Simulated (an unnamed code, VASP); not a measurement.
# Si11GeS24 in VASP and in the unnamed code

The input INCAR:

```
PREC = Accurate ; ENCUT = 520
EDIFF = 1E-8 ; ISMEAR = -1
SIGMA = 0.01 ; LREAL = Auto
LASPH = T ; NELM = 100
ALGO = Normal ; ISIF = 2
LWAVE = F ; LCHARG = F
GGA = PE ; LEFG = T
NBANDS = 125 ; LUSENCCL = F
```

The input KPOINTS:

```
Automatic mesh
0
Gamma
  3 3 2
```

POSCAR

```
Si11GeS24
1.0
   -2.7820000000      4.7725000000      8.3280000000
    5.5640000000     -9.5450000000      0.0000000000
    5.5640000000      9.5450000000     -5.5520000000
Ge Si S
1 11 24
Direct
    0.5000000000      0.2500000000      0.0000000000
    0.5000000000      0.2500000000      0.5000000000
    0.8333333333      0.9166666667      0.0000000000
    0.8333333333      0.9166666667      0.5000000000
    0.1666666667      0.5833333333      0.0000000000
    0.1666666667      0.5833333333      0.5000000000
    0.1666666667      0.0833333333      0.0000000000
    0.1666666667      0.0833333333      0.5000000000
    0.5000000000      0.7500000000      0.0000000000
    0.5000000000      0.7500000000      0.5000000000
    0.8333333333      0.4166666667      0.0000000000
    0.8333333333      0.4166666667      0.5000000000
    0.1090000000      0.0998000000      0.1635000000
    0.1090000000      0.0998000000      0.6635000000
    0.4423333333      0.7664666667      0.1635000000
    0.4423333333      0.7664666667      0.6635000000
    0.7756666667      0.4331333333      0.1635000000
    0.7756666667      0.4331333333      0.6635000000
    0.5576666667      0.2335333333      0.3365000000
    0.5576666667      0.2335333333      0.8365000000
    0.8910000000      0.9002000000      0.3365000000
    0.8910000000      0.9002000000      0.8365000000
    0.2243333333      0.5668666667      0.3365000000
    0.2243333333      0.5668666667      0.8365000000
    0.3031333333      0.9880666667      0.4547000000
    0.3031333333      0.9880666667      0.9547000000
    0.6364666667      0.6547333333      0.4547000000
    0.6364666667      0.6547333333      0.9547000000
    0.9698000000      0.3214000000      0.4547000000
    0.9698000000      0.3214000000      0.9547000000
    0.3635333333      0.3452666667      0.0453000000
    0.3635333333      0.3452666667      0.5453000000
    0.6968666667      0.0119333333      0.0453000000
    0.6968666667      0.0119333333      0.5453000000
    0.0302000000      0.6786000000      0.0453000000
    0.0302000000      0.6786000000      0.5453000000
```

Input for the unnamed code:

```yaml
crystal:
  lattice:
    - [-2.782, 4.7725, 8.328]
    - [5.564, -9.545, 0.0]
    - [5.564, 9.545, -5.552]
  atoms:
    - { symbol: Ge, position: [0.5, 0.25, 0.0] }
    - { symbol: Si, position: [0.5, 0.25, 0.5] }
    - { symbol: Si, position: [0.8333333333, 0.9166666667, 0.0] }
    - { symbol: Si, position: [0.8333333333, 0.9166666667, 0.5] }
    - { symbol: Si, position: [0.1666666667, 0.5833333333, 0.0] }
    - { symbol: Si, position: [0.1666666667, 0.5833333333, 0.5] }
    - { symbol: Si, position: [0.1666666667, 0.0833333333, 0.0] }
    - { symbol: Si, position: [0.1666666667, 0.0833333333, 0.5] }
    - { symbol: Si, position: [0.5, 0.75, 0.0] }
    - { symbol: Si, position: [0.5, 0.75, 0.5] }
    - { symbol: Si, position: [0.8333333333, 0.4166666667, 0.0] }
    - { symbol: Si, position: [0.8333333333, 0.4166666667, 0.5] }
    - { symbol: S, position: [0.109, 0.0998, 0.1635] }
    - { symbol: S, position: [0.109, 0.0998, 0.6635] }
    - { symbol: S, position: [0.4423333333, 0.7664666667, 0.1635] }
    - { symbol: S, position: [0.4423333333, 0.7664666667, 0.6635] }
    - { symbol: S, position: [0.7756666667, 0.4331333333, 0.1635] }
    - { symbol: S, position: [0.7756666667, 0.4331333333, 0.6635] }
    - { symbol: S, position: [0.5576666667, 0.2335333333, 0.3365] }
    - { symbol: S, position: [0.5576666667, 0.2335333333, 0.8365] }
    - { symbol: S, position: [0.891, 0.9002, 0.3365] }
    - { symbol: S, position: [0.891, 0.9002, 0.8365] }
    - { symbol: S, position: [0.2243333333, 0.5668666667, 0.3365] }
    - { symbol: S, position: [0.2243333333, 0.5668666667, 0.8365] }
    - { symbol: S, position: [0.3031333333, 0.9880666667, 0.4547] }
    - { symbol: S, position: [0.3031333333, 0.9880666667, 0.9547] }
    - { symbol: S, position: [0.6364666667, 0.6547333333, 0.4547] }
    - { symbol: S, position: [0.6364666667, 0.6547333333, 0.9547] }
    - { symbol: S, position: [0.9698, 0.3214, 0.4547] }
    - { symbol: S, position: [0.9698, 0.3214, 0.9547] }
    - { symbol: S, position: [0.3635333333, 0.3452666667, 0.0453] }
    - { symbol: S, position: [0.3635333333, 0.3452666667, 0.5453] }
    - { symbol: S, position: [0.6968666667, 0.0119333333, 0.0453] }
    - { symbol: S, position: [0.6968666667, 0.0119333333, 0.5453] }
    - { symbol: S, position: [0.0302, 0.6786, 0.0453] }
    - { symbol: S, position: [0.0302, 0.6786, 0.5453] }
kpoints:
  mp_grid: { grid: [3, 3, 2] }
scf:
  occupations: { method: fermi_dirac, width: 0.01 }
hamiltonian:
  xc: pbe
  pseudopotentials: { kind: paw }
output:
  forces: true
  stress: true
  populations: true
  efg:
    quadrupole_moments_barn: { Ge: -0.196, S: -0.0694 }
    contact_densities: true
```

Alike in both runs: task electric field gradients; functional PBE; k mesh 3 × 3 × 2; occupations fermi-dirac, width 0.01 eV; no spin polarisation.

|  | VASP | unnamed code |
| --- | --- | --- |
| version | VASP 6.6.1 | unnamed code |
| potentials or method | VASP PAW PBE potentials, release 64 (Ge_d, Si, S) | plane-wave PAW, scalar-relativistic |
| plane-wave cutoff (eV) | 520 | 420 |
| valence electrons in the cell | 202 | 202 |

```csv
,VASP,unnamed code,unnamed code less VASP
gap on the k mesh at the Fermi level (eV),2.79,2.77,-0.014
pressure (GPa),3.0,3.3,+0.26
"traceless stress, the component that is largest in VASP (GPa)",0.13,0.19,+0.064
rms of the force components (eV/Å),0.348,0.366,+0.0182
size of Vzz on the site where it differs most (V/Å²),136.0,141.0,+4.99
```

Atom by atom the forces differ by 0.025 eV/Å (rms over components).

Cost of the runs:

|  | VASP | unnamed code |
| --- | --- | --- |
| wall time | not given | 225 s |
| run on | 1 MPI rank | 1 thread |
| processor | Intel Xeon Platinum 8481C (Sapphire Rapids) | Arm Neoverse V1 |
| GPUs | 1 NVIDIA H100 GPU | none |
| launch command | `mpirun -np 1 vasp_std > vasp.out` | `dft run input.yaml --threads 1 --pin off --max-ram 3072MiB --backend cpu --events-out ev --progress --plain --runs-dir out` |

Each run was timed once on a host shared with other jobs, which can slow it. A run may also have computed things that aren't shown. The unnamed code was a development build.
